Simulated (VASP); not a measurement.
# Mo (Cmme) in VASP: single point with PBE

Aim: the single point of Mo with PBE.

All numbers are computed with VASP 6.6.1; they aren't measurements. Logs are shortened: lines on timing, memory, paths and dates and some standing lists are left out, and cuts for length are marked.

## Step 1: The cell of the first run

Symmetry: Cmme, No. 67, orthorhombic system. Conventional cell: a = 3.142 Å, b = 4.443 Å, c = 11.887 Å, α = 90.00°, β = 90.00°, γ = 90.00°. Mo (site symmetry mm2) has 10 Mo at 2.72 to 3.14 Å within 3.6 Å. Mo (site symmetry mm2) has 14 Mo at 2.72 to 3.14 Å within 3.6 Å.

## Step 2: Single point, PBE (the distance across one plane changed)

The input, INCAR:

```
PREC = Accurate
ENCUT = 520
EDIFF = 1E-6
ISMEAR = 0
SIGMA = 0.15
LREAL = F
LASPH = T
NELM = 60
ALGO = Fast
ISIF = 2
LWAVE = F
LCHARG = T
GGA = PE
LELF = T
LVHAR = T
NBANDS = 36
```

The input, KPOINTS:

```
regular mesh
0
Gamma
  18 18 6
```

The input, POSCAR:

```
Mo
1.0
   -1.5710000000      1.5710000000     -1.5710000000
   -1.5710000000     -1.5710000000      1.5710000000
    0.0000000000      8.4053203436      8.4053203436
Mo
4
Direct
    0.0000000000      0.0000000000      0.6541689995
    0.5000000000      0.5000000000      0.0934527142
    0.0000000000      0.0000000000      0.2803581427
    0.5000000000      0.5000000000      0.4672635711
```

Potentials or basis: VASP PAW PBE potentials, release 64 (Mo_sv).

On the command line:

```sh
cat potpaw_PBE.64/Mo_sv/POTCAR > POTCAR
mpirun -np 1 vasp_std > vasp.out
```

OUTCAR:

```text
PREC = Accurate
   ENCUT = 520
   EDIFF = 1E-6
   ISMEAR = 0
   LREAL = F
   LASPH = T
   NELM = 60
   ISIF = 2
   GGA = PE

 ion  position               nearest neighbor table
   1  0.000  0.000  0.654-   4 2.72   4 2.72   4 3.14   4 3.14
   2  0.500  0.500  0.093-   3 2.72   3 2.72   3 3.14   3 3.14
   3  0.000  0.000  0.280-   4 2.72   4 2.72   2 2.72   2 2.72   4 3.14   4 3.14   2 3.14   2 3.14

   4  0.500  0.500  0.467-   3 2.72   3 2.72   1 2.72   1 2.72   3 3.14   3 3.14   1 3.14   1 3.14

  LATTYP: Found a base centered orthorhombic cell.
 ALAT       =     3.1420000000
 B/A-ratio  =     1.4142135624
 C/A-ratio  =     3.7832329809

  Lattice vectors:

 A1 = (  -1.5710000000,   1.5710000000,  -1.5710000000)
 A2 = (  -1.5710000000,  -1.5710000000,   1.5710000000)
 A3 = (   0.0000000000,   8.4053203436,   8.4053203436)

Analysis of symmetry for initial positions (statically):
=====================================================================
 Subroutine PRICEL returns:
 Original cell was already a primitive cell.

 Routine SETGRP: Setting up the symmetry group for a
 base centered orthorhombic supercell.

 Subroutine GETGRP returns: Found  8 space group operations
 (whereof  4 operations were pure point group operations)
 out of a pool of  8 trial point group operations.

The static configuration has the point symmetry C_2v.
 The point group associated with its full space group is D_2h.

Analysis of symmetry for dynamics (positions and initial velocities):
=====================================================================
 Subroutine PRICEL returns:
 Original cell was already a primitive cell.

 Routine SETGRP: Setting up the symmetry group for a
 base centered orthorhombic supercell.

 Subroutine GETGRP returns: Found  8 space group operations
 (whereof  4 operations were pure point group operations)
 out of a pool of  8 trial point group operations.

The dynamic configuration has the point symmetry C_2v.
 The point group associated with its full space group is D_2h.

 Subroutine INISYM returns: Found  8 space group operations
 (whereof  4 operations are pure point group operations),
 and found     1 'primitive' translations

----------------------------------------------------------------------------------------

                                     Primitive cell

  volume of cell :      82.9787

[... 85 lines left out ...]
   ICHARG =      2    charge: 1-file 2-atom 10-const
   ISPIN  =      1    spin polarized calculation?
   LNONCOLLINEAR =      F non collinear calculations
   LSORBIT =      F    spin-orbit coupling
   LASPH  =      T    aspherical Exc in radial PAW
   ENCUT  =  520.0 eV  38.22 Ry    6.18 a.u.   5.06  5.06 22.10*2*pi/ulx,y,z
   NELM   =     60;   NELMIN=  2; NELMDL= -5     # of ELM steps
   EDIFF  = 0.1E-05   stopping-criterion for ELM
   LREAL  =      F    real-space projection
   EDIFFG = 0.1E-04   stopping-criterion for IOM
   NSW    =      0    number of steps for IOM
   IBRION =     -1    ionic relax: 0-MD 1-quasi-New 2-CG
   NFREE  =      0    steps in history (QN), initial steepest desc. (CG)
   ISIF   =      2    stress and relaxation
   ISYM   =      2    0-nonsym 1-usesym 2-fastsym
   POTIM  = 0.5000    time-step for ionic-motion
   TEBEG  =    0.0;   TEEND  =   0.0 temperature during run
   PSTRESS=    0.0 pullay stress
   NELECT =      56.0000    total number of electrons
   NUPDOWN=      -1.0000    fix difference up-down
   EMIN   =  10.00;   EMAX   =-10.00  energy-range for DOS
   EFERMI =   0.00;   METHOD = LEGACY
   ISMEAR =     0;   SIGMA  =   0.15  broadening in eV -4-tet -1-fermi 0-gaus
   EFERMI_NEDOS =   21; number of points for ismear=-14 and -15
   IALGO  =     68    algorithm
   IMIX   =      4    mixing-type and parameters
     AMIX     =   0.40;   BMIX     =  1.00
     AMIX_MAG =   1.60;   BMIX_MAG =  1.00
  volume/ion in A,a.u.               =      20.74       139.99
  Fermi-wavevector in a.u.,A,eV,Ry     =   1.435981  2.713610 28.055769  2.062041
  Thomas-Fermi vector in A             =   2.555219
   LORBIT       =      0    0 simple, 1 ext, 2 COOP (PROOUT), +10 PAW based schemes
   GGA     = PE    functional components
   LHFCALC =     F    Hartree Fock is set to
   AEXX    =    0.0000 exact exchange contribution
   IVDW    =     0    specifies the selected vdW correction
   LEPSILON=     F    determine dielectric tensor
   LRPA    =     F    only Hartree local field effects (RPA)
 non-spin polarized calculation
 RMM-DIIS sequential band-by-band and
 Gauss-broadening in eV      SIGMA  =   0.15
  energy-cutoff  :      520.00
  volume of cell :       82.98
 maximum number of plane-waves:      2268
   NGX = 11   NGY = 11   NGZ = 45

 number of electron      55.9999992 magnetization

 Free energy of the ion-electron system (eV)
  ---------------------------------------------------
  ext. energy  EPLUGINS =         0.00000000
  ---------------------------------------------------
  free energy    TOTEN  =       -41.34463604 eV

  energy without entropy =      -41.30319241  energy(sigma->0) =      -41.32391422

 E-fermi :   8.5069     XC(G=0): -11.2378

 val. band max:        8.5060208552   @ k =  -0.2778   0.1667   0.0000
 cond. band min:       8.5076060613   @ k =  -0.3333   0.2778   0.5000
 fundamental gap:      0.0015852061
 Fermi energy:         8.5069447526

 k-point     1 :       0.0000    0.0000    0.0000
  band No.  band energies     occupation
      1     -52.8354      2.00000
      2     -52.7111      2.00000
      3     -52.5301      2.00000
      4     -52.5176      2.00000
      5     -27.3765      2.00000
      6     -26.9814      2.00000
[... 925 lines left out ...]
     35      10.0186      0.00000
     36      10.2922      0.00000

 [... further k-points ...]
[... 5 lines left out ...]
  --------------------------------------------------------------------------------------
  -------------------------------------------------------------------------------------
  Total       -2.5450079     -2.1633612     -2.1633612      0.0000000      0.2026103      0.0000000
  in kB      -49.1397657    -41.7708193    -41.7708193      0.0000000      3.9120592      0.0000000
  external PRESSURE =     -44.2271348 kB  Pullay stress =       0.0000000 kB

 VOLUME and BASIS-vectors are now :
 -----------------------------------------------------------------------------
  energy-cutoff  :      520.00
  volume of cell :       82.98
      direct lattice vectors                 reciprocal lattice vectors
    -1.571000000  1.571000000 -1.571000000    -0.318268619  0.159134309 -0.159134309
    -1.571000000 -1.571000000  1.571000000    -0.318268619 -0.159134309  0.159134309
     0.000000000  8.405320344  8.405320344     0.000000000  0.059486133  0.059486133

 POSITION                                       TOTAL-FORCE (eV/Angst)
 -----------------------------------------------------------------------------------
      0.00000      5.49850      5.49850        -0.000000     -0.197348     -0.197348
     -1.57100      0.78550      0.78550        -0.000000      0.197348      0.197348
      0.00000      2.35650      2.35650        -0.000000     -0.428668     -0.428668
     -1.57100      3.92750      3.92750         0.000000      0.428668      0.428668
 -----------------------------------------------------------------------------------
    total drift:                                0.000000      0.000037      0.000037

  FREE ENERGIE OF THE ION-ELECTRON SYSTEM (eV)
  ---------------------------------------------------
  free  energy   TOTEN  =       -41.3446360362 eV

  energy  without entropy=      -41.3031924104  energy(sigma->0) =      -41.32391422
```

Wall time 11 min (1 thread of Intel Xeon 6975P-C (Granite Rapids), shared host); peak memory 0.75 GiB.

Results:

```yaml
Free_energy: -41.3446 eV
Pressure: -4.4 GPa
Largest_force: 0.606 eV/Å
Band_gap_on_the_k_mesh: zero (bands 28 and 29 overlap by 2.20 eV)
```

Forces in eV/Å, atoms in the order of the input:
```
Mo   0.000 -0.197 -0.197
Mo   0.000  0.197  0.197
Mo   0.000 -0.429 -0.429
Mo   0.000  0.429  0.429
```

Levels at points of the mesh, in eV from the Fermi level:
```tsv
k point	band 26	band 27	band 28	band 29	band 30	band 31
(0.00, 0.00, 0.00)	-1.44	-1.43	-0.93	0.48	0.77	0.78
(0.50, 0.00, 0.00)	-0.92	1.07	1.07	1.54	1.54	1.71
(0.50, 0.50, 0.00)	0.48	0.53	0.71	0.98	1.34	2.63
(0.00, 0.00, 0.50)	-1.44	-0.93	-0.88	-0.43	0.48	1.18
(0.50, 0.00, 0.50)	-0.86	0.94	0.94	1.52	1.52	1.71
(0.50, 0.50, 0.50)	0.45	0.45	0.72	1.00	1.43	2.77
```

Caveat: the cell differs from its parent crystal (the distance across one plane changed); the cell stands under tension.
